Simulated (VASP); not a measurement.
Wanted: the native input for a VASP 6.6.1 run.

```yaml
Task: electric field gradients
Functional: LDA
Potentials_or_basis: VASP PAW LDA potentials, release 64 (Al, N)
Cutoff: 520 eV
k_mesh: 12 × 12 × 12
Occupations: fermi-dirac, width 0.01 eV
Spin: no spin polarisation
Dipole_correction: no
Further_INCAR_settings: ALGO = Normal; EDIFF = 1e-08; NBANDS = 11
```

The structure of AlN lies in POSCAR:

```
AlN
1.0
    0.0000000000      1.9780000000      1.9582200000
    1.9780000000      0.0000000000      1.9582200000
    1.9780000000      1.9780000000      0.0000000000
Al N
1 1
Direct
    0.0000000000      0.0000000000      0.0000000000
    0.5000000000      0.5000000000      0.5000000000
```

This cell differs from its parent crystal: zz strain of -1 %.

These files were run (other wordings do the same):

INCAR

```
  ALGO = Normal
  EDIFF = 1E-8
  ENCUT = 520
  GGA_COMPAT = False
  ISIF = 2
  ISMEAR = -1
  LASPH = True
  LCHARG = False
  LEFG = True
  LREAL = False
  LWAVE = False
  NBANDS = 11
  NELM = 120
  PREC = Accurate
  SIGMA = 0.01
```

KPOINTS

```
k-points
0
Gamma
  12 12 12
```

Potentials or basis: VASP PAW LDA potentials, release 64 (Al, N).

Command:

```bash
$ cat potpaw_LDA.64/Al/POTCAR potpaw_LDA.64/N/POTCAR > POTCAR
$ mpirun -np 1 vasp_std > vasp.out
```

Results of the run:

* Pressure: 16.7 GPa
* Band gap on the k mesh: 4.96 eV (least direct gap 6.88 eV)
* Largest electric field gradient by atom: Al -4.3; N -1.5 V/Å²

Caveat: the cell differs from its parent crystal (zz strain of -1 %); the cell stands under pressure; without QUAD_EFG the Cq values of the log hold for a quadrupole moment of 1 mb, not for the nuclei.

Wall time 38 s on 1 thread of Intel Xeon 8259CL, with other jobs on the host, peak memory 0.14 GiB.
